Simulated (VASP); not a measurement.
# Si2W3 (Amm2) in VASP: further runs

Si2W3 is run at these levels: PBEsol; tasks: single point.

All numbers are computed with VASP 6.6.1; they aren't measurements. Logs are shortened: lines on timing, memory, paths and dates and some standing lists are left out, and cuts for length are marked.

### 1 The cell of the first run

It takes space group Amm2 (No. 38, orthorhombic). The conventional cell has a = 3.275 Å, b = 9.309 Å, c = 9.309 Å, α = 90.00°, β = 90.00°, γ = 90.00°. Si (site symmetry mm2) has 3 Si at 2.50 to 3.27 Å and 8 W at 2.53 to 2.58 Å within 3.3 Å. Within 3.3 Å of Si (site symmetry mm2) lie 3 Si at 2.50 to 3.27 Å and 8 W at 2.50 to 2.55 Å. Within 3.3 Å of Si (site symmetry m) lie 3 Si at 2.50 to 3.27 Å and 8 W at 2.52 to 2.59 Å. Within 3.4 Å of W (site symmetry m) lie 4 Si at 2.54 to 2.59 Å and 10 W at 2.97 to 3.27 Å. W (site symmetry mm2) has 6 Si at 2.50 to 2.56 Å and 7 W at 2.97 to 3.27 Å within 3.3 Å. Within 3.3 Å of W (site symmetry mm2) lie 6 Si at 2.53 to 2.54 Å and 7 W at 2.97 to 3.27 Å. W (site symmetry m) has 6 Si at 2.52 to 2.55 Å and 7 W at 2.97 to 3.27 Å within 3.3 Å.

### 2 Single point, PBEsol

INCAR reads:

```
SYSTEM = Si2W3
ALGO     = Fast           ! electronic algorithm
EDIFF    = 1E-6           ! SCF threshold, eV
ENCUT    = 520            ! plane-wave cutoff, eV
GGA      = PS             ! functional
ISIF     = 2              ! what is computed and relaxed
ISMEAR   = 0              ! smearing method
LASPH    = .True.         ! aspherical terms in the spheres
LCHARG   = .False.        ! write CHGCAR
LREAL    = .False.        ! projectors in reciprocal space
LWAVE    = .False.        ! write WAVECAR
NBANDS   = 61             ! bands
NELM     = 100            ! most SCF steps
PREC     = Accurate       ! precision mode
SIGMA    = 0.15           ! smearing width, eV
```

KPOINTS reads:

```
k-points
0
Gamma
  6 6 12
  0 0 0
```

POSCAR reads:

```
Si2W3
1.0
    6.5824376067      0.0000000000      0.0000000000
    0.0000000000      6.5824376067      0.0000000000
    0.0000000000      0.0000000000      3.2749106405
Si W
4 6
Direct
    0.1313927296      0.6313927296      0.0000000000
    0.8632361084      0.3632361084      0.0000000000
    0.6313927296      0.8632361084      0.0000000000
    0.3632361084      0.1313927296      0.0000000000
    0.5000000000      0.5000000000      0.0000000000
    0.0000000000      0.0000000000      0.0000000000
    0.6598576525      0.1598576525      0.5000000000
    0.3401423475      0.8401423475      0.5000000000
    0.1598576525      0.3401423475      0.5000000000
    0.8401423475      0.6598576525      0.5000000000
```

Potentials or basis: VASP PAW PBE potentials, release 64 (Si, W_sv).

Run with:

```console
cat potpaw_PBE.64/Si/POTCAR potpaw_PBE.64/W_sv/POTCAR > POTCAR
mpirun -np 1 vasp_std > vasp.out
```

OUTCAR:

```text
SYSTEM = Si2W3
   EDIFF = 1E-6
   ENCUT = 520
   GGA = PS
   ISIF = 2
   ISMEAR = 0
   LASPH = .True.
   LREAL = .False.
   NELM = 100
   PREC = Accurate

 ion  position               nearest neighbor table
   1  0.131  0.631  0.000-   2 2.50   9 2.53  10 2.53   9 2.53  10 2.53   8 2.54   8 2.54   5 2.58
                             6 2.58
   2  0.863  0.363  0.000-   1 2.50   7 2.50   7 2.50  10 2.55   9 2.55   9 2.55  10 2.55   5 2.55
                             6 2.55
   3  0.631  0.863  0.000-   4 2.50  10 2.52  10 2.52   8 2.53   8 2.53   5 2.54   7 2.56   7 2.56
                             6 2.59
   4  0.363  0.131  0.000-   3 2.50   9 2.52   9 2.52   8 2.53   8 2.53   6 2.54   7 2.56   7 2.56
                             5 2.59
   5  0.500  0.500  0.000-   3 2.54   2 2.55   1 2.58   4 2.59   7 2.97   8 2.97   9 2.97  10 2.97
                             7 2.97   8 2.97   9 2.97  10 2.97
   6  0.000  0.000  0.000-   4 2.54   2 2.55   1 2.58   3 2.59   7 2.97   8 2.97   9 2.97  10 2.97
                             7 2.97   8 2.97   9 2.97  10 2.97
   7  0.660  0.160  0.500-   2 2.50   2 2.50   4 2.56   3 2.56   3 2.56   4 2.56   6 2.97   5 2.97
                             5 2.97   6 2.97   8 2.98
   8  0.340  0.840  0.500-   3 2.53   4 2.53   3 2.53   4 2.53   1 2.54   1 2.54   6 2.97   5 2.97
                             5 2.97   6 2.97   7 2.98
   9  0.160  0.340  0.500-   4 2.52   4 2.52   1 2.53   1 2.53   2 2.55   2 2.55   6 2.97   5 2.97
                             5 2.97   6 2.97  10 2.98
  10  0.840  0.660  0.500-   3 2.52   3 2.52   1 2.53   1 2.53   2 2.55   2 2.55   6 2.97   5 2.97
                             5 2.97   6 2.97   9 2.98

  LATTYP: Found a simple tetragonal cell.
 ALAT       =     6.5824376067
 C/A-ratio  =     0.4975224736

  Lattice vectors:

 A1 = (   6.5824376067,   0.0000000000,   0.0000000000)
 A2 = (   0.0000000000,   6.5824376067,   0.0000000000)
 A3 = (   0.0000000000,   0.0000000000,   3.2749106405)

Analysis of symmetry for initial positions (statically):
=====================================================================
 Subroutine PRICEL returns:
 Original cell was already a primitive cell.

 Routine SETGRP: Setting up the symmetry group for a
 simple tetragonal supercell.

 Subroutine GETGRP returns: Found  4 space group operations
 (whereof  2 operations were pure point group operations)
 out of a pool of 16 trial point group operations.

The static configuration has the point symmetry C_1h.
 The point group associated with its full space group is C_2v.

Analysis of symmetry for dynamics (positions and initial velocities):
=====================================================================
 Subroutine PRICEL returns:
 Original cell was already a primitive cell.

 Routine SETGRP: Setting up the symmetry group for a
 simple tetragonal supercell.

 Subroutine GETGRP returns: Found  4 space group operations
 (whereof  2 operations were pure point group operations)
 out of a pool of 16 trial point group operations.

The dynamic configuration has the point symmetry C_1h.
 The point group associated with its full space group is C_2v.

 Subroutine INISYM returns: Found  4 space group operations
 (whereof  2 operations are pure point group operations),
 and found     1 'primitive' translations

----------------------------------------------------------------------------------------

                                     Primitive cell

  volume of cell :     141.8969

  direct lattice vectors                    reciprocal lattice vectors
     6.582437607  0.000000000  0.000000000     0.151919404  0.000000000  0.000000000
     0.000000000  6.582437607  0.000000000     0.000000000  0.151919404  0.000000000
     0.000000000  0.000000000  3.274910640     0.000000000  0.000000000  0.305351843

  length of vectors
     6.582437607  6.582437607  3.274910640     0.151919404  0.151919404  0.305351843

  position of ions in fractional coordinates (direct lattice)
     0.131392730  0.631392730  0.000000000
     0.863236108  0.363236108  0.000000000
     0.631392730  0.863236108  0.000000000
     0.363236108  0.131392730  0.000000000
     0.500000000  0.500000000  0.000000000
     0.000000000  0.000000000  0.000000000
     0.659857653  0.159857653  0.500000000
     0.340142347  0.840142347  0.500000000
     0.159857653  0.340142347  0.500000000
     0.840142347  0.659857653  0.500000000

  ion indices of the primitive-cell ions
   primitive index   ion index
                 1           1
                 2           2
                 3           3
                 4           4
                 5           5
                 6           6
                 7           7
                 8           8
                 9           9
                10          10

----------------------------------------------------------------------------------------

 KPOINTS: k-points

Automatic generation of k-mesh.
 Grid dimensions read from file:
 generate k-points for:    6    6   12

 Generating k-lattice:

  Cartesian coordinates                     Fractional coordinates (reciprocal lattice)
     0.025319901  0.000000000  0.000000000     0.166666667  0.000000000  0.000000000
     0.000000000  0.025319901  0.000000000     0.000000000  0.166666667  0.000000000
     0.000000000  0.000000000  0.025445987     0.000000000  0.000000000  0.083333333

  Length of vectors
     0.025319901  0.025319901  0.025445987

  Shift w.r.t. Gamma in fractional coordinates (k-lattice)
     0.000000000  0.000000000  0.000000000

 Subroutine IBZKPT returns following result:
 ===========================================

 Found     91 irreducible k-points:

 Following reciprocal coordinates:
            Coordinates               Weight
  0.000000  0.000000  0.000000      1.000000
  0.166667  0.000000  0.000000      4.000000
  0.333333  0.000000  0.000000      4.000000
  0.500000  0.000000  0.000000      2.000000
  0.166667  0.166667  0.000000      2.000000
 -0.166667  0.166667  0.000000      2.000000
[... 16 lines left out ...]
  0.333333  0.333333  0.083333      4.000000
 -0.333333  0.333333  0.083333      4.000000
 [... further k-points ...]
   k-points           NKPTS =     91   k-points in BZ     NKDIM =     91   number of bands    NBANDS=     61
   number of dos      NEDOS =    301   number of ions     NIONS =     10
   total plane-waves  NPLWV =  60000
   dimension x,y,z NGX =    50 NGY =   50 NGZ =   24
   dimension x,y,z NGXF=   100 NGYF=  100 NGZF=   48
   ions per type =               4   6
   NGX,Y,Z   is equivalent  to a cutoff of  12.63, 12.63, 12.18 a.u.
   NGXF,Y,Z  is equivalent  to a cutoff of  25.26, 25.26, 24.37 a.u.
 SYSTEM =  Si2W3
   PREC   = accura    normal or accurate (medium, high low for compatibility)
   ISTART =      0    job   : 0-new  1-cont  2-samecut
   ICHARG =      2    charge: 1-file 2-atom 10-const
   ISPIN  =      1    spin polarized calculation?
   LNONCOLLINEAR =      F non collinear calculations
   LSORBIT =      F    spin-orbit coupling
   LASPH  =      T    aspherical Exc in radial PAW
   ENCUT  =  520.0 eV  38.22 Ry    6.18 a.u.  12.24 12.24  6.09*2*pi/ulx,y,z
   NELM   =    100;   NELMIN=  2; NELMDL= -5     # of ELM steps
   EDIFF  = 0.1E-05   stopping-criterion for ELM
   LREAL  =      F    real-space projection
   EDIFFG = 0.1E-04   stopping-criterion for IOM
   NSW    =      0    number of steps for IOM
   IBRION =     -1    ionic relax: 0-MD 1-quasi-New 2-CG
   NFREE  =      0    steps in history (QN), initial steepest desc. (CG)
   ISIF   =      2    stress and relaxation
   ISYM   =      2    0-nonsym 1-usesym 2-fastsym
   POTIM  = 0.5000    time-step for ionic-motion
   TEBEG  =    0.0;   TEEND  =   0.0 temperature during run
   PSTRESS=    0.0 pullay stress
   NELECT =     100.0000    total number of electrons
   NUPDOWN=      -1.0000    fix difference up-down
   EMIN   =  10.00;   EMAX   =-10.00  energy-range for DOS
   EFERMI =   0.00;   METHOD = LEGACY
   ISMEAR =     0;   SIGMA  =   0.15  broadening in eV -4-tet -1-fermi 0-gaus
   EFERMI_NEDOS =   21; number of points for ismear=-14 and -15
   IALGO  =     68    algorithm
   IMIX   =      4    mixing-type and parameters
     AMIX     =   0.40;   BMIX     =  1.00
     AMIX_MAG =   1.60;   BMIX_MAG =  1.00
  volume/ion in A,a.u.               =      14.19        95.76
  Fermi-wavevector in a.u.,A,eV,Ry     =   1.456858  2.753062 28.877479  2.122435
  Thomas-Fermi vector in A             =   2.573727
   LORBIT       =      0    0 simple, 1 ext, 2 COOP (PROOUT), +10 PAW based schemes
   GGA     = PS    functional components
   LHFCALC =     F    Hartree Fock is set to
   AEXX    =    0.0000 exact exchange contribution
   IVDW    =     0    specifies the selected vdW correction
   LEPSILON=     F    determine dielectric tensor
   LRPA    =     F    only Hartree local field effects (RPA)
 non-spin polarized calculation
 RMM-DIIS sequential band-by-band and
 Gauss-broadening in eV      SIGMA  =   0.15
  energy-cutoff  :      520.00
  volume of cell :      141.90
 maximum number of plane-waves:      3848
 NGX is ok and might be reduce to    50

 number of electron     100.0000001 magnetization

 Free energy of the ion-electron system (eV)
  ---------------------------------------------------
  ext. energy  EPLUGINS =         0.00000000
  ---------------------------------------------------
  free energy    TOTEN  =      -106.25492711 eV

  energy without entropy =     -106.19211209  energy(sigma->0) =     -106.22351960

 E-fermi :  11.9471     XC(G=0): -13.1787

 val. band max:       11.9465081833   @ k =   0.5000   0.3333   0.0000
 cond. band min:      11.9648733371   @ k =   0.0000   0.0000   0.2500
 fundamental gap:      0.0183651537
 Fermi energy:        11.9471484823

 k-point     1 :       0.0000    0.0000    0.0000
  band No.  band energies     occupation
      1     -62.3297      2.00000
      2     -62.3225      2.00000
      3     -62.3136      2.00000
      4     -62.3118      2.00000
      5     -62.0398      2.00000
      6     -62.0366      2.00000
[... 1525 lines left out ...]
     60      13.4238      0.00000
     61      14.9047      0.00000

 [... further k-points ...]

------------------------ aborting loop because EDIFF is reached ----------------------------------------

  FORCE on cell =-STRESS in cart. coord.  units (eV):
  Direction    XX          YY          ZZ          XY          YZ          ZX
  --------------------------------------------------------------------------------------
  -------------------------------------------------------------------------------------
  Total        0.3889421      0.3889421      0.5632185      0.0027322      0.0000000      0.0000000
  in kB        4.3915985      4.3915985      6.3593762      0.0308491      0.0000000      0.0000000
  external PRESSURE =       5.0475244 kB  Pullay stress =       0.0000000 kB

 VOLUME and BASIS-vectors are now :
 -----------------------------------------------------------------------------
  energy-cutoff  :      520.00
  volume of cell :      141.90
      direct lattice vectors                 reciprocal lattice vectors
     6.582437607  0.000000000  0.000000000     0.151919404  0.000000000  0.000000000
     0.000000000  6.582437607  0.000000000     0.000000000  0.151919404  0.000000000
     0.000000000  0.000000000  3.274910640     0.000000000  0.000000000  0.305351843

 POSITION                                       TOTAL-FORCE (eV/Angst)
 -----------------------------------------------------------------------------------
      0.86488      4.15610      0.00000         0.219671      0.219671      0.000000
      5.68220      2.39098      0.00000         0.205319      0.205319      0.000000
      4.15610      5.68220      0.00000         0.265298      0.245532      0.000000
      2.39098      0.86488      0.00000         0.245532      0.265298      0.000000
      3.29122      3.29122      0.00000        -0.183564     -0.215112      0.000000
      0.00000      0.00000      0.00000        -0.215112     -0.183564      0.000000
      4.34347      1.05225      1.63746        -0.200241     -0.200241      0.000000
      2.23897      5.53018      1.63746        -0.240727     -0.240727      0.000000
      1.05225      2.23897      1.63746        -0.025203     -0.070974      0.000000
      5.53018      4.34347      1.63746        -0.070974     -0.025203      0.000000
 -----------------------------------------------------------------------------------
    total drift:                               -0.000042     -0.000042     -0.000000

  FREE ENERGIE OF THE ION-ELECTRON SYSTEM (eV)
  ---------------------------------------------------
  free  energy   TOTEN  =      -106.2549271113 eV

  energy  without entropy=     -106.1921120853  energy(sigma->0) =     -106.22351960
```

Wall time 8.4 min (1 thread of Intel Xeon 6975P-C (Granite Rapids), shared host); peak memory 0.62 GiB.

Results:

```
Free energy            : -106.2549 eV
Pressure               : 0.5 GPa
Largest force          : 0.361 eV/Å
Band gap on the k mesh : zero (bands 50 and 51 overlap by 1.71 eV)
```

Forces on the atoms (eV/Å):
```
Si   0.220  0.220  0.000
Si   0.205  0.205  0.000
Si   0.265  0.246  0.000
Si   0.246  0.265  0.000
W   -0.184 -0.215  0.000
W   -0.215 -0.184  0.000
W   -0.200 -0.200  0.000
W   -0.241 -0.241  0.000
W   -0.025 -0.071  0.000
W   -0.071 -0.025  0.000
```

Caveat: the cell differs from its parent crystal (all Si atoms moved +0.025 Å, as atom 1 towards its neighbour atom 2 (Si) at 2.496 Å); the PAW data sets were made with another functional, which shifts forces and pressure a little; spin-orbit coupling is left out, which moves the levels of the heavy elements.

(Continued in part 2 of 2.)
